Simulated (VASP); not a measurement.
# MgS (Immm) in VASP: a series of runs

Runs on MgS. Level: PBEsol. Tasks: single point, relaxation of the atoms.

Everything below comes from runs of VASP 6.6.1. Logs are shortened: lines on timing, memory, paths and dates and some standing lists are left out, and cuts for length are marked.

### 1 The cell of the first run

The structure is orthorhombic, space group Immm (No. 71). The conventional cell has a = 3.656 Å, b = 3.701 Å, c = 5.170 Å, α = 90.00°, β = 90.00°, γ = 90.00°. Mg (site symmetry mmm) has 6 S at 2.58 to 2.60 Å within 3.4 Å. S (site symmetry mmm) has 6 Mg at 2.58 to 2.60 Å within 3.4 Å.

### 2 Single point, PBEsol (strained cell)

INCAR reads:

```
PREC = Accurate ; ENCUT = 600
EDIFF = 1E-6 ; ISMEAR = 0
SIGMA = 0.02 ; LREAL = False
LASPH = True ; NELM = 120
ALGO = Normal ; ISIF = 2
LWAVE = False ; LCHARG = False
GGA = PS ; NBANDS = 11
GGA_COMPAT = False
```

KPOINTS reads:

```
regular mesh
0
Gamma
  6 6 6
```

POSCAR reads:

```
MgS
1.0
    0.0161956878      2.6010274686      2.5848317807
    2.6010274686      0.0161956878      2.5848317807
    2.6172231564      2.6172231564      0.0000000000
Mg S
1 1
Direct
    0.0000000000      0.0000000000      0.0000000000
    0.5000000000      0.5000000000      0.5000000000
```

Potentials or basis: VASP PAW PBE potentials, release 64 (Mg, S).

On the command line:

```bash
> cat potpaw_PBE.64/Mg/POTCAR potpaw_PBE.64/S/POTCAR > POTCAR
> mpirun -np 1 vasp_std > vasp.out
```

OUTCAR:

```text
PREC = Accurate
   ENCUT = 600
   EDIFF = 1E-6
   ISMEAR = 0
   LREAL = False
   LASPH = True
   NELM = 120
   ISIF = 2
   GGA = PS

 ion  position               nearest neighbor table
   1  0.000  0.000  0.000-   2 2.58   2 2.58   2 2.60   2 2.60   2 2.60   2 2.60
   2  0.500  0.500  0.500-   1 2.58   1 2.58   1 2.60   1 2.60   1 2.60   1 2.60

  LATTYP: Found a body centered orthorhombic cell.
 ALAT       =     3.6555041609
 B/A-ratio  =     1.0125313283
 C/A-ratio  =     1.4142135623

  Lattice vectors:

 A1 = (   2.6010274686,   0.0161956878,  -2.5848317807)
 A2 = (  -2.6010274686,  -0.0161956878,  -2.5848317807)
 A3 = (   0.0161956878,   2.6010274686,   2.5848317807)

Analysis of symmetry for initial positions (statically):
=====================================================================
 Subroutine PRICEL returns:
 Original cell was already a primitive cell.

 Routine SETGRP: Setting up the symmetry group for a
 body centered orthorhombic supercell.

 Subroutine GETGRP returns: Found  8 space group operations
 (whereof  8 operations were pure point group operations)
 out of a pool of  8 trial point group operations.

The static configuration has the point symmetry D_2h.

Analysis of symmetry for dynamics (positions and initial velocities):
=====================================================================
 Subroutine PRICEL returns:
 Original cell was already a primitive cell.

 Routine SETGRP: Setting up the symmetry group for a
 body centered orthorhombic supercell.

 Subroutine GETGRP returns: Found  8 space group operations
 (whereof  8 operations were pure point group operations)
 out of a pool of  8 trial point group operations.

The dynamic configuration has the point symmetry D_2h.

 Subroutine INISYM returns: Found  8 space group operations
 (whereof  8 operations are pure point group operations),
 and found     1 'primitive' translations

----------------------------------------------------------------------------------------

                                     Primitive cell

  volume of cell :      34.9732

  direct lattice vectors                    reciprocal lattice vectors
     0.016195688  2.601027469  2.584831781    -0.193436186  0.193436186  0.193436186
     2.601027469  0.016195688  2.584831781     0.193436186 -0.193436186  0.193436186
     2.617223156  2.617223156  0.000000000     0.191042173  0.191042173 -0.193436186

  length of vectors
     3.667009889  3.667009889  3.701312484     0.335041301  0.335041301  0.332282684

  position of ions in fractional coordinates (direct lattice)
     0.000000000  0.000000000  0.000000000
     0.500000000  0.500000000  0.500000000

  ion indices of the primitive-cell ions
   primitive index   ion index
                 1           1
                 2           2

----------------------------------------------------------------------------------------

 KPOINTS: regular mesh

Automatic generation of k-mesh.
 Grid dimensions read from file:
 generate k-points for:    6    6    6

 Generating k-lattice:

  Cartesian coordinates                     Fractional coordinates (reciprocal lattice)
    -0.032239364  0.032239364  0.032239364     0.166666667 -0.000000000  0.000000000
     0.032239364 -0.032239364  0.032239364    -0.000000000  0.166666667  0.000000000
     0.031840362  0.031840362 -0.032239364     0.000000000  0.000000000  0.166666667

  Length of vectors
     0.055840217  0.055840217  0.055380447

  Shift w.r.t. Gamma in fractional coordinates (k-lattice)
     0.000000000  0.000000000  0.000000000

 Subroutine IBZKPT returns following result:
 ===========================================

 Found     46 irreducible k-points:

 Following reciprocal coordinates:
            Coordinates               Weight
  0.000000  0.000000  0.000000      1.000000
  0.166667 -0.000000  0.000000      4.000000
  0.333333 -0.000000  0.000000      4.000000
  0.500000 -0.000000  0.000000      2.000000
  0.166667  0.166667  0.000000      2.000000
  0.333333  0.166667  0.000000      4.000000
[... 16 lines left out ...]
 -0.166667  0.333333  0.166667      4.000000
  0.500000  0.500000  0.166667      4.000000
 [... further k-points ...]
   k-points           NKPTS =     46   k-points in BZ     NKDIM =     46   number of bands    NBANDS=     11
   number of dos      NEDOS =    301   number of ions     NIONS =      2
   total plane-waves  NPLWV =  27000
   dimension x,y,z NGX =    30 NGY =   30 NGZ =   30
   dimension x,y,z NGXF=    60 NGYF=   60 NGZF=   60
   ions per type =               1   1
   NGX,Y,Z   is equivalent  to a cutoff of  13.60, 13.60, 13.47 a.u.
   NGXF,Y,Z  is equivalent  to a cutoff of  27.20, 27.20, 26.95 a.u.
 SYSTEM =  unknown system
   PREC   = accura    normal or accurate (medium, high low for compatibility)
   ISTART =      0    job   : 0-new  1-cont  2-samecut
   ICHARG =      2    charge: 1-file 2-atom 10-const
   ISPIN  =      1    spin polarized calculation?
   LNONCOLLINEAR =      F non collinear calculations
   LSORBIT =      F    spin-orbit coupling
   LASPH  =      T    aspherical Exc in radial PAW
   ENCUT  =  600.0 eV  44.10 Ry    6.64 a.u.   7.32  7.32  7.39*2*pi/ulx,y,z
   NELM   =    120;   NELMIN=  2; NELMDL= -5     # of ELM steps
   EDIFF  = 0.1E-05   stopping-criterion for ELM
   LREAL  =      F    real-space projection
   EDIFFG = 0.1E-04   stopping-criterion for IOM
   NSW    =      0    number of steps for IOM
   IBRION =     -1    ionic relax: 0-MD 1-quasi-New 2-CG
   NFREE  =      0    steps in history (QN), initial steepest desc. (CG)
   ISIF   =      2    stress and relaxation
   ISYM   =      2    0-nonsym 1-usesym 2-fastsym
   POTIM  = 0.5000    time-step for ionic-motion
   TEBEG  =    0.0;   TEEND  =   0.0 temperature during run
   PSTRESS=    0.0 pullay stress
   NELECT =       8.0000    total number of electrons
   NUPDOWN=      -1.0000    fix difference up-down
   EMIN   =  10.00;   EMAX   =-10.00  energy-range for DOS
   EFERMI =   0.00;   METHOD = LEGACY
   ISMEAR =     0;   SIGMA  =   0.02  broadening in eV -4-tet -1-fermi 0-gaus
   EFERMI_NEDOS =   21; number of points for ismear=-14 and -15
   IALGO  =     38    algorithm
   IMIX   =      4    mixing-type and parameters
     AMIX     =   0.40;   BMIX     =  1.00
     AMIX_MAG =   1.60;   BMIX_MAG =  1.00
  volume/ion in A,a.u.               =      17.49       118.01
  Fermi-wavevector in a.u.,A,eV,Ry     =   1.001213  1.892018 13.638848  1.002427
  Thomas-Fermi vector in A             =   2.133620
   LORBIT       =      0    0 simple, 1 ext, 2 COOP (PROOUT), +10 PAW based schemes
   GGA     = PS    functional components
   LHFCALC =     F    Hartree Fock is set to
   AEXX    =    0.0000 exact exchange contribution
   IVDW    =     0    specifies the selected vdW correction
   LEPSILON=     F    determine dielectric tensor
   LRPA    =     F    only Hartree local field effects (RPA)
 non-spin polarized calculation
 Gauss-broadening in eV      SIGMA  =   0.02
  energy-cutoff  :      600.00
  volume of cell :       34.97
 maximum number of plane-waves:      1195
 NGX is ok and might be reduce to    30

 number of electron       7.9999999 magnetization

 Free energy of the ion-electron system (eV)
  ---------------------------------------------------
  ext. energy  EPLUGINS =         0.00000000
  ---------------------------------------------------
  free energy    TOTEN  =        -9.07088166 eV

  energy without entropy =       -9.07088166  energy(sigma->0) =       -9.07088166

 E-fermi :   3.9719     XC(G=0):  -9.8650

 val. band max:        3.8069811055   @ k =   0.0000   0.0000   0.0000
 cond. band min:       6.4289412263   @ k =   0.5000   0.5000   0.0000
 fundamental gap:      2.6219601208
 Fermi energy:         3.9719357828

 k-point     1 :       0.0000    0.0000    0.0000
  band No.  band energies     occupation
      1      -8.9827      2.00000
      2       3.6942      2.00000
      3       3.7218      2.00000
      4       3.8070      2.00000
      5       7.3848      0.00000
      6      11.4621      0.00000
      7      11.6348      0.00000
      8      11.6735      0.00000
      9      14.0161      0.00000
     10      14.1013      0.00000
     11      16.0478      0.00000

 k-point     2 :       0.1667   -0.0000    0.0000
  band No.  band energies     occupation
      1      -8.7099      2.00000
      2       2.1082      2.00000
      3       3.5148      2.00000
      4       3.5745      2.00000
      5       8.4598      0.00000
      6      11.3453      0.00000
      7      11.7531      0.00000
      8      11.9226      0.00000
      9      13.2556      0.00000
     10      13.3803      0.00000
     11      16.0722      0.00000

 k-point     3 :       0.3333   -0.0000    0.0000
  band No.  band energies     occupation
      1      -8.0480      2.00000
      2      -0.1533      2.00000
      3       3.2073      2.00000
      4       3.2703      2.00000
      5       8.3555      0.00000
      6      10.8905      0.00000
      7      11.0405      0.00000
      8      13.1149      0.00000
      9      15.1272      0.00000
     10      15.1486      0.00000
     11      15.2819      0.00000

 k-point     4 :       0.5000   -0.0000    0.0000
  band No.  band energies     occupation
      1      -7.6215      2.00000
      2      -1.1721      2.00000
      3       3.0728      2.00000
      4       3.1371      2.00000
      5       8.1034      0.00000
      6      10.4513      0.00000
      7      10.6034      0.00000
      8      13.8679      0.00000
      9      15.7688      0.00000
     10      18.1324      0.00000
     11      18.2413      0.00000

 k-point     5 :       0.1667    0.1667    0.0000
  band No.  band energies     occupation
      1      -8.6217      2.00000
      2       2.1564      2.00000
      3       3.1275      2.00000
      4       3.2590      2.00000
      5       9.0277      0.00000
      6      10.1266      0.00000
      7      11.6334      0.00000
      8      12.6439      0.00000
      9      12.8056      0.00000
     10      14.4898      0.00000
     11      17.7716      0.00000
[... 211 lines left out ...]
 k-point    21 :       0.5000    0.3333    0.1667
  band No.  band energies     occupation
      1      -7.6044      2.00000
      2      -0.0395      2.00000
      3       1.4778      2.00000
      4       2.4835      2.00000
      5       8.9703      0.00000
      6      10.2235      0.00000
      7      10.9571      0.00000
      8      13.5753      0.00000
      9      15.2316      0.00000
     10      18.5040      0.00000
     11      19.0761      0.00000

 k-point    22 :      -0.3333    0.3333    0.1667
  band No.  band energies     occupation
      1      -7.3138      2.00000
      2      -0.2560      2.00000
      3       0.9387      2.00000
      4       2.0933      2.00000
      5       8.9745      0.00000
      6      10.2647      0.00000
      7      12.3792      0.00000
      8      12.6398      0.00000
      9      15.9319      0.00000
     10      17.5998      0.00000
     11      19.4591      0.00000

 k-point    23 :      -0.1667    0.3333    0.1667
  band No.  band energies     occupation
      1      -7.6018      2.00000
      2      -0.0088      2.00000
      3       1.4904      2.00000
      4       2.4500      2.00000
      5       8.9555      0.00000
      6      10.2086      0.00000
      7      10.8440      0.00000
      8      13.5346      0.00000
      9      15.2271      0.00000
     10      18.6075      0.00000
     11      19.1687      0.00000

 k-point    24 :       0.5000    0.5000    0.1667
  band No.  band energies     occupation
      1      -7.3607      2.00000
      2      -0.2774      2.00000
      3       1.3112      2.00000
      4       2.3058      2.00000
      5       7.3985      0.00000
      6       9.1479      0.00000
      7      13.7164      0.00000
      8      14.0253      0.00000
      9      16.5201      0.00000
     10      18.4798      0.00000
     11      19.7189      0.00000

 [... further k-points ...]
[... 5 lines left out ...]
  --------------------------------------------------------------------------------------
  -------------------------------------------------------------------------------------
  Total       -0.1721716     -0.1721716     -0.0265483     -0.1452861      0.0000000      0.0000000
  in kB       -7.8874526     -7.8874526     -1.2162183     -6.6557869      0.0000000      0.0000000
  external PRESSURE =      -5.6637078 kB  Pullay stress =       0.0000000 kB

 VOLUME and BASIS-vectors are now :
 -----------------------------------------------------------------------------
  energy-cutoff  :      600.00
  volume of cell :       34.97
      direct lattice vectors                 reciprocal lattice vectors
     0.016195688  2.601027469  2.584831781    -0.193436186  0.193436186  0.193436186
     2.601027469  0.016195688  2.584831781     0.193436186 -0.193436186  0.193436186
     2.617223156  2.617223156  0.000000000     0.191042173  0.191042173 -0.193436186

 POSITION                                       TOTAL-FORCE (eV/Angst)
 -----------------------------------------------------------------------------------
      0.00000      0.00000      0.00000         0.000000     -0.000000     -0.000000
      2.61722      2.61722      2.58483        -0.000000      0.000000      0.000000
 -----------------------------------------------------------------------------------
    total drift:                               -0.000000     -0.000000      0.000000

  FREE ENERGIE OF THE ION-ELECTRON SYSTEM (eV)
  ---------------------------------------------------
  free  energy   TOTEN  =        -9.0708816604 eV

  energy  without entropy=       -9.0708816604  energy(sigma->0) =       -9.07088166
```

Wall time 21 s (1 thread of Intel Xeon (Emerald Rapids), shared host); peak memory 0.18 GiB.

What came out:

| Quantity | Value |
| --- | --- |
| Free energy | -9.0709 eV |
| Pressure | -0.6 GPa |
| Band gap on the k mesh | 2.62 eV (least direct gap 3.58 eV) |

Caveat: the cell differs from its parent crystal (strained cell); the PAW data sets were made with another functional, which shifts forces and pressure a little.

(Part 1 of 3 ends here.)
